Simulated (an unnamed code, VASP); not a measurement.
# One calculation of GaN, two programs

```
CELL_PARAMETERS angstrom
0.00000 2.29239 2.29239
2.29239 0.00000 2.29239
2.29239 2.29239 0.00000
ATOMIC_POSITIONS crystal
Ga 0.00000 0.00000 0.00000
N 0.25000 0.25000 0.25000
```

Alike in both runs: functional RPBE; k mesh 10 × 10 × 10; occupations gaussian, width 0.02 eV; no spin polarisation.

The unnamed code relaxed the structure, and its values are those at the end. VASP's run is a single point on that final structure, the one shown.

```csv
,VASP,unnamed code
version,VASP 6.6.1,unnamed code
potentials or method,"VASP PAW PBE potentials, release 64 (Ga_d, N)","scalar-relativistic, plane waves, PAW"
plane-wave cutoff (eV),600,420
valence electrons in the cell,18,18
```

The unnamed code gave:

```
gap on the k mesh at the Fermi level (eV) : 1.43
least direct gap on the mesh (eV)         : 1.43
pressure (GPa)                            : 0.0
```

Q: Which values does VASP return?

A: gap on the k mesh at the Fermi level (eV): 1.45; least direct gap on the mesh (eV): 1.45; pressure (GPa): -0.2.

VASP's potentials were made for PBE, not for RPBE.

How long it took:

|  | unnamed code | VASP |
| --- | --- | --- |
| wall time | 3.5 s | not given |
| run on | 2 threads | 1 core |
| processor | Intel Xeon 6975P-C (Granite Rapids) | Intel Xeon (Emerald Rapids) |
| launch command | `dft run input.yaml --threads 2 --pin off --max-ram 6144MiB --backend cpu --events-out ev --progress --plain --runs-dir out` | `mpirun -np 1 vasp_std > vasp.out` |

Each time is that of a single run on a shared host, so it is rough. The unnamed code's time covers its whole relaxation, of 4 steps. The unnamed code was a development build.
